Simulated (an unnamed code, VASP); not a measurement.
One calculation of ZrS2, two programs

Contents of INCAR:

```
ALGO = Normal
DIPOL = 0.5 0.5 0.620
EDIFF = 1E-6
ENCUT = 400
GGA = RE
GGA_COMPAT = False
IDIPOL = 3
ISIF = 2
ISMEAR = 0
IVDW = 12
LASPH = True
LCHARG = False
LDIPOL = True
LREAL = False
LWAVE = False
NBANDS = 19
NELM = 120
NELMDL = -8
PREC = Accurate
SIGMA = 0.04
```

Contents of KPOINTS:

```
k-points
0
Gamma
  12 12 1
```

File POSCAR:

```
ZrS2
1.0
    3.6220605888      0.0000000000      0.0000000000
   -1.8110302944      3.1367964839      0.0000000000
    0.0000000000      0.0000000000     23.9800000000
S Zr
2 1
Direct
    0.0000000000      0.0000000000      0.5586191511
    0.3333333333      0.6666666667      0.6810859717
    0.6666666667      0.3333333333      0.6196367533
```

Input for the unnamed code:

```yaml
crystal:
  lattice:
    - [3.6220592754, 0.0, 0.0]
    - [-1.8110296377, 3.1367953465, 0.0]
    - [0.0, 0.0, 23.98]
  atoms:
    - { symbol: S, position: [0.0, 0.0, 0.558619179] }
    - { symbol: Zr, position: [0.6666666667, 0.3333333333, 0.6196368029] }
    - { symbol: S, position: [0.3333333333, 0.6666666667, 0.6810860513] }
basis:
  ecutwfc: 420
kpoints:
  mp_grid: { grid: [12, 12, 1] }
hamiltonian:
  xc: revpbe
  dispersion: d3bj
  pseudopotentials: { kind: paw, paw: { folder: soft_1 } }
scf:
  occupations: { method: gaussian, width: 0.04 }
  n_extra_bands: 7
  max_iter: 160
output:
  forces: true
  eigenvalues: true
  write_density: true
  write_potential: true
  elf: true
  volumetric_format: npy
efield:
  axis: 3
  dipole_correction: true
```

Alike in both runs: task single point; functional revPBE; dispersion D3(BJ); k mesh 12 × 12 × 1; occupations gaussian, width 0.04 eV; no spin polarisation.

|  | VASP | unnamed code |
| --- | --- | --- |
| version | VASP 6.6.1 | unnamed code |
| potentials or method | VASP PAW PBE potentials, release 64 (S, Zr_sv), cutoff 400 eV | scalar-relativistic, plane waves, PAW |
| valence electrons in the cell | 24 | 24 |

The unnamed code gave:

- gap on the k mesh at the Fermi level (eV): 1.06
- least direct gap on the mesh (eV): 1.71
- rms of the force components (eV/Å): 0.047

Q: Which values does VASP return?

A: gap on the k mesh at the Fermi level (eV): 1.06; least direct gap on the mesh (eV): 1.71; rms of the force components (eV/Å): 0.049.

VASP's potentials were made for PBE, not for revPBE. The unnamed code's warnings: xc potential rough in thin density.

Cost of the runs:

- unnamed code: 9 s of wall time on 2 threads of an Intel Xeon Platinum 8259CL (Skylake/Cascade Lake), started by `dft run input.yaml --threads 2 --pin off --max-ram 5120MiB --backend cpu --events-out ev --progress --plain --runs-dir out`.

Each time is that of a single run on a host shared with other jobs, which can slow it. A time includes anything else that the run computed. The unnamed code was a development build. These times show the scale of the cost.
